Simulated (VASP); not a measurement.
# Ag (Fm-3m) in VASP: relaxation of volume and atoms at fixed shape with LDA

Aim: the relaxation of volume and atoms at fixed shape of Ag with LDA.

All numbers are computed with VASP 6.6.1; they aren't measurements. Logs are shortened: lines on timing, memory, paths and dates and some standing lists are left out, and cuts for length are marked.

**1. The cell of the first run**

The structure is cubic, space group Fm-3m (No. 225). The conventional cell has a = 4.085 Å, b = 4.085 Å, c = 4.085 Å, α = 90.00°, β = 90.00°, γ = 90.00°. Within 3.8 Å of Ag (site symmetry m-3m) lie 12 Ag at 2.89 Å.

**2. Relaxation of volume and atoms at fixed shape, LDA**

File INCAR:

```
ALGO = Normal
EDIFF = 1E-7
EDIFFG = -0.02
ENCUT = 500
GGA_COMPAT = F
IBRION = 2
ISIF = 8
ISMEAR = 1
LASPH = T
LCHARG = F
LREAL = F
LWAVE = F
NELM = 120
NELMIN = 4
NSW = 60
PREC = Accurate
SIGMA = 0.05
```

File KPOINTS:

```
k-points
0
Gamma
  11 11 11
```

File POSCAR:

```
Ag
1.0
    0.0000000000      2.0427500000      2.0427500000
    2.0427500000      0.0000000000      2.0427500000
    2.0427500000      2.0427500000      0.0000000000
Ag
1
Direct
    0.0000000000      0.0000000000      0.0000000000
```

Potentials or basis: VASP PAW LDA potentials, release 64 (Ag).

Command:

```
$ cat potpaw_LDA.64/Ag/POTCAR > POTCAR
$ mpirun -np 1 vasp_std > vasp.out
```

OUTCAR:

```text
EDIFF = 1E-7
   EDIFFG = -0.02
   ENCUT = 500
   IBRION = 2
   ISIF = 8
   ISMEAR = 1
   LASPH = T
   LREAL = F
   NELM = 120
   NELMIN = 4
   NSW = 60
   PREC = Accurate

 ion  position               nearest neighbor table
   1  0.000  0.000  0.000-

  LATTYP: Found a face centered cubic cell.
 ALAT       =     4.0855000000

  Lattice vectors:

 A1 = (   0.0000000000,   2.0427500000,   2.0427500000)
 A2 = (   2.0427500000,   0.0000000000,   2.0427500000)
 A3 = (   2.0427500000,   2.0427500000,   0.0000000000)

Analysis of symmetry for initial positions (statically):
=====================================================================
 Subroutine PRICEL returns:
 Original cell was already a primitive cell.

 Routine SETGRP: Setting up the symmetry group for a
 face centered cubic supercell.

 Subroutine GETGRP returns: Found 48 space group operations
 (whereof 48 operations were pure point group operations)
 out of a pool of 48 trial point group operations.

The static configuration has the point symmetry O_h .

Analysis of symmetry for dynamics (positions and initial velocities):
=====================================================================
 Subroutine PRICEL returns:
 Original cell was already a primitive cell.

 Routine SETGRP: Setting up the symmetry group for a
 face centered cubic supercell.

 Subroutine GETGRP returns: Found 48 space group operations
 (whereof 48 operations were pure point group operations)
 out of a pool of 48 trial point group operations.

The dynamic configuration has the point symmetry O_h .

 Subroutine INISYM returns: Found 48 space group operations
 (whereof 48 operations are pure point group operations),
 and found     1 'primitive' translations

----------------------------------------------------------------------------------------

                                     Primitive cell

  volume of cell :      17.0481

  direct lattice vectors                    reciprocal lattice vectors
     0.000000000  2.042750000  2.042750000    -0.244768082  0.244768082  0.244768082
     2.042750000  0.000000000  2.042750000     0.244768082 -0.244768082  0.244768082
     2.042750000  2.042750000  0.000000000     0.244768082  0.244768082 -0.244768082

  length of vectors
     2.888884755  2.888884755  2.888884755     0.423950755  0.423950755  0.423950755

  position of ions in fractional coordinates (direct lattice)
     0.000000000  0.000000000  0.000000000

  ion indices of the primitive-cell ions
   primitive index   ion index
                 1           1

[... 84 lines left out ...]
   EMIN   =  10.00;   EMAX   =-10.00  energy-range for DOS
   EFERMI =   0.00;   METHOD = LEGACY
   ISMEAR =     1;   SIGMA  =   0.05  broadening in eV -4-tet -1-fermi 0-gaus
   EFERMI_NEDOS =   21; number of points for ismear=-14 and -15
   IALGO  =     38    algorithm
   IMIX   =      4    mixing-type and parameters
     AMIX     =   0.40;   BMIX     =  1.00
     AMIX_MAG =   1.60;   BMIX_MAG =  1.00
  volume/ion in A,a.u.               =      17.05       115.05
  Fermi-wavevector in a.u.,A,eV,Ry     =   1.414644  2.673290 27.228221  2.001218
  Thomas-Fermi vector in A             =   2.536165
   LORBIT       =      0    0 simple, 1 ext, 2 COOP (PROOUT), +10 PAW based schemes
   GGA     = CA    functional components
   LHFCALC =     F    Hartree Fock is set to
   AEXX    =    0.0000 exact exchange contribution
   IVDW    =     0    specifies the selected vdW correction
   LEPSILON=     F    determine dielectric tensor
   LRPA    =     F    only Hartree local field effects (RPA)
 conjugate gradient relaxation of ions
 non-spin polarized calculation
 Methfessel and Paxton  Order N= 1 SIGMA  =   0.05
  energy-cutoff  :      500.00
  volume of cell :       17.05
 maximum number of plane-waves:       444
 NGX is ok and might be reduce to    24

--------------------------------------- Ionic step        1  -------------------------------------------

 number of electron      10.9999999 magnetization

 Free energy of the ion-electron system (eV)
  ---------------------------------------------------
  ext. energy  EPLUGINS =         0.00000000
  ---------------------------------------------------
  free energy    TOTEN  =        -3.76069130 eV

  energy without entropy =       -3.76069545  energy(sigma->0) =       -3.76069269

------------------------ aborting loop because EDIFF is reached ----------------------------------------

  FORCE on cell =-STRESS in cart. coord.  units (eV):
  Direction    XX          YY          ZZ          XY          YZ          ZX
  --------------------------------------------------------------------------------------
  -------------------------------------------------------------------------------------
  Total       -0.8030633     -0.8030633     -0.8030633     -0.0000000      0.0000000      0.0000000
  in kB      -75.4718041    -75.4718041    -75.4718041     -0.0000000      0.0000000      0.0000000
  external PRESSURE =     -75.4718041 kB  Pullay stress =       0.0000000 kB
[... 22 lines left out ...]
--------------------------------------- Ionic step        2  -------------------------------------------

 number of electron      10.9999998 magnetization

 E-fermi :  10.0253     XC(G=0): -13.2961

 val. band max:        9.9776225036   @ k =  -0.4545   0.0909   0.0000
 cond. band min:      10.1703969993   @ k =   0.4545   0.3636   0.0000
 fundamental gap:      0.1927744957
 Fermi energy:        10.0252976183

 k-point     1 :       0.0000    0.0000    0.0000
  band No.  band energies     occupation
      1       1.1877      2.00000
      2       4.6803      2.00000
      3       4.6803      2.00000
      4       4.6803      2.00000
      5       5.9784      2.00000
      6       5.9784      2.00000
      7      26.1457      0.00000
      8      30.3668      0.00000
      9      30.3668      0.00000
[... 310 lines left out ...]
--------------------------------------- Ionic step        3  -------------------------------------------

 number of electron      11.0000002 magnetization

 Free energy of the ion-electron system (eV)
  ---------------------------------------------------
  ext. energy  EPLUGINS =         0.00000000
  ---------------------------------------------------
  free energy    TOTEN  =        -3.78773974 eV

  energy without entropy =       -3.78781228  energy(sigma->0) =       -3.78776392

 E-fermi :   9.2899     XC(G=0): -12.9672

 val. band max:        9.1922710841   @ k =  -0.4545   0.0909   0.0000
 cond. band min:       9.3295752158   @ k =   0.4545   0.3636   0.0000
 fundamental gap:      0.1373041317
 Fermi energy:         9.2898806817

 k-point     1 :       0.0000    0.0000    0.0000
  band No.  band energies     occupation
      1       0.7704      2.00000
      2       4.0579      2.00000
      3       4.0579      2.00000
      4       4.0579      2.00000
      5       5.2383      2.00000
      6       5.2383      2.00000
      7      25.2241      0.00000
      8      29.1149      0.00000
      9      29.1149      0.00000
[... 304 lines left out ...]
  FREE ENERGIE OF THE ION-ELECTRON SYSTEM (eV)
  ---------------------------------------------------
  free  energy   TOTEN  =        -3.7877397367 eV

  energy  without entropy=       -3.7878122795  energy(sigma->0) =       -3.78776392

 reached required accuracy - stopping structural energy minimisation
```

CONTCAR:

```text
Ag
   1.00000000000000
     0.0000000000000000    1.9995128597387823    1.9995128597387823
     1.9995128597387823    0.0000000000000000    1.9995128597387823
     1.9995128597387823    1.9995128597387823    0.0000000000000000
  Ag
     1
Direct
     0.0000000000000000    0.0000000000000000    0.0000000000000000

  0.00000000E+00  0.00000000E+00  0.00000000E+00
```

Wall time 32 s (1 thread of Intel Xeon 8481C, shared host); peak memory 0.14 GiB.

Results:

| Property | Result |
| --- | --- |
| Free energy | -3.7877 eV |
| Relaxed volume | 15.99 Å³/atom |
| Relaxed cell | a = 2.828 Å, b = 2.828 Å, c = 2.828 Å, α = 60.00°, β = 60.00°, γ = 60.00° |
| Space group after relaxing (to 0.1 Å) | Fm-3m (No. 225) |
| Energy gained by relaxing | 27.0 meV/atom |
| Ionic steps | 3 |
| Pressure after relaxing | -0.1 GPa |
| Band gap on the k mesh | zero (an odd number of electrons rules out a gap without spin polarisation) |

Step by step:
| step | energy change (eV) | largest force (eV/Å) | pressure (GPa) | volume (Å³) |
| --- | --- | --- | --- | --- |
| 1 | 0.0000 | 0.0000 | -7.55 | 17.05 |
| 2 | -0.0053 | 0.0000 | 8.82 | 15.14 |
| 3 | -0.0270 | 0.0000 | -0.07 | 15.99 |

Final structure:
```
CELL_PARAMETERS angstrom
0.00000 1.99951 1.99951
1.99951 0.00000 1.99951
1.99951 1.99951 0.00000
ATOMIC_POSITIONS crystal
Ag 0.00000 0.00000 0.00000
```

Levels at points of the mesh, in eV from the Fermi level:
```csv
k point,band 4,band 5,band 6,band 7,band 8,band 9
"(0.00, 0.00, 0.00)",-5.23,-4.05,-4.05,15.93,19.83,19.83
```

The gap in the log of VASP goes by the Fermi energy; the results here count the filled bands.